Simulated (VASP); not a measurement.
Here is a VASP 6.6.1 calculation.

Contents of INCAR:

```
SYSTEM = TePb
PREC = Accurate ; ENCUT = 520
EDIFF = 1E-6 ; ISMEAR = -1
SIGMA = 0.1 ; LREAL = .FALSE.
LASPH = .TRUE. ; NELM = 60
ALGO = Normal ; ISIF = 2
LWAVE = .FALSE. ; LCHARG = .FALSE.
GGA = PE ; NBANDS = 17
```

KPOINTS

```
regular mesh
0
G
  8 8 8
  0 0 0
```

Contents of POSCAR:

```
TePb
1.0
    0.0000000000      3.2850000000      3.2850000000
    3.2850000000      0.0000000000      3.2850000000
    3.2850000000      3.2850000000      0.0000000000
Pb Te
1 1
Direct
    0.0000000000      0.0000000000      0.0000000000
    0.5000000000      0.5000000000      0.5000000000
```

Potentials or basis: VASP PAW PBE potentials, release 64 (Pb_d, Te).

The run is started by

```bash
$ cat potpaw_PBE.64/Pb_d/POTCAR potpaw_PBE.64/Te/POTCAR > POTCAR
$ mpirun -np 1 vasp_std > vasp.out
```

Question: What does it give for the band gap on the k mesh?

Answer: 0.83 eV.

Question: Estimate the pressure.

Answer: -0.1 GPa.

Caveat: spin-orbit coupling is left out, which moves the levels of the heavy elements. A k mesh can miss the band edges.

Timing: the PBE single point behind this (2 atoms in its input) took 23 s of wall time on one MPI rank of Intel Xeon Platinum 8488C (Sapphire Rapids). The host was shared, so the time is rough.
